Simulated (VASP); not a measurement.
A run of VASP 6.6.1 is set up as follows.

The input INCAR:

```
PREC     = Accurate       # precision mode
ENCUT    = 600            # plane-wave cutoff, eV
EDIFF    = 1E-6           # SCF threshold, eV
ISMEAR   = 0              # smearing method
SIGMA    = 0.1            # smearing width, eV
LREAL    = F              # projectors in reciprocal space
LASPH    = T              # aspherical terms in the spheres
NELM     = 120            # most SCF steps
ALGO     = Normal         # electronic algorithm
ISIF     = 2              # what is computed and relaxed
LWAVE    = F              # write WAVECAR
LCHARG   = F              # write CHGCAR
GGA      = PE             # functional
NBANDS   = 23             # bands
GGA_COMPAT= F
```

File KPOINTS:

```
regular mesh
0
Gamma
  10 10 10
```

The input POSCAR:

```
MgSi4N2
1.0
   -1.8651426969      3.4126919756      4.5625270399
    1.8651426969     -3.4126919756      4.5625270399
    1.8651426969      3.4126919756     -4.5625270399
Mg Si N
1 4 2
Direct
    0.0000000000      0.0000000000      0.0000000000
    0.4935674450      0.6782635380      0.8153039070
    0.5064325550      0.3217364620      0.1846960930
    0.8629596310      0.6782635380      0.1846960930
    0.1370403690      0.3217364620      0.8153039070
    0.7875482941      0.5000000000      0.2875482941
    0.2124517059      0.5000000000      0.7124517059
```

Potentials or basis: VASP PAW PBE potentials, release 64 (Mg, Si, N).

The run is started by

```bash
$ cat potpaw_PBE.64/Mg/POTCAR potpaw_PBE.64/Si/POTCAR potpaw_PBE.64/N/POTCAR > POTCAR
$ mpirun -np 1 vasp_std > vasp.out
```

Task: Estimate the largest force.

Result: 0.011 eV/Å.

Task: Estimate the pressure.

Result: -8.1 GPa.

Task: What does it give for the band gap on the k mesh?

Result: Zero (bands 14 and 15 overlap by 1.54 eV).

Forces in eV/Å, atoms in the order of the input:
```
Mg   0.000  0.000  0.000
Si   0.000 -0.008  0.007
Si   0.000  0.008 -0.007
Si   0.000  0.008  0.007
Si   0.000 -0.008 -0.007
N    0.000  0.000  0.000
N    0.000  0.000  0.000
```

Caveat: the cell stands under tension.

Timing: the PBE single point behind this (7 atoms in its input) took 8.3 min (wall time) on one MPI rank of virtual AMD Turin. The host was shared, so the time is rough.
